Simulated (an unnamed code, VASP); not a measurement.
## Te2Mo in VASP and in the unnamed code

```
Te Mo
1.0
     3.47100    0.00000    0.00000
    -1.73550    3.00597    0.00000
     0.00000    0.00000   30.20654
Te Mo
6 3
Direct
  0.00220 0.00161 0.94052
  0.41367 0.72548 0.71289
  0.25519 0.60946 0.16825
  0.41148 0.72387 0.83175
  0.25300 0.60786 0.28711
  0.99780 0.99839 0.05948
  0.07905 0.05787 0.77222
  0.92095 0.94213 0.22778
  0.33333 0.66667 0.00000
```

Change from the starting cell: mode 4 (14.1 1/cm) frozen in, largest displacement +0.250 Å.

Alike in both runs: task single point; functional LDA; k mesh 12 × 12 × 1; occupations gaussian, width 0.05 eV; no spin polarisation.

|  | VASP | unnamed code |
| --- | --- | --- |
| version | VASP 6.6.1 | unnamed code |
| potentials or method | VASP PAW LDA potentials, release 64 (Te, Mo_sv) | scalar-relativistic, plane waves, PAW |
| plane-wave cutoff (eV) | 520 | 420 |
| valence electrons in the cell | 78 | 138 |

|  | VASP | unnamed code | unnamed code less VASP |
| --- | --- | --- | --- |
| gap on the k mesh at the Fermi level (eV) | 0.82 | 0.83 | +0.011 |
| least direct gap on the mesh (eV) | 1.15 | 1.15 | -0.001 |
| rms of the force components (eV/Å) | 0.025 | 0.012 | -0.0129 |

LDA's correlation is that of Perdew and Zunger in VASP and of Perdew and Wang (1992) in the unnamed code. Atom by atom the forces differ by 0.027 eV/Å (rms over components). VASP's potentials hold 78 valence electrons a cell and the unnamed code's 138, so a difference there can come from the potentials and not from the codes.

Spin-orbit coupling is off throughout.

Cost of the runs:

- unnamed code: 46 s of wall time on 2 threads of an Intel Xeon 6975P-C (Granite Rapids), started by `dft run input.yaml --threads 2 --pin off --max-ram 5120MiB --backend cpu --events-out ev --progress --plain --runs-dir out`.

Each time is that of a single run on a host shared with other jobs, which can slow it. A time includes anything else that the run computed. The unnamed code was a development build.
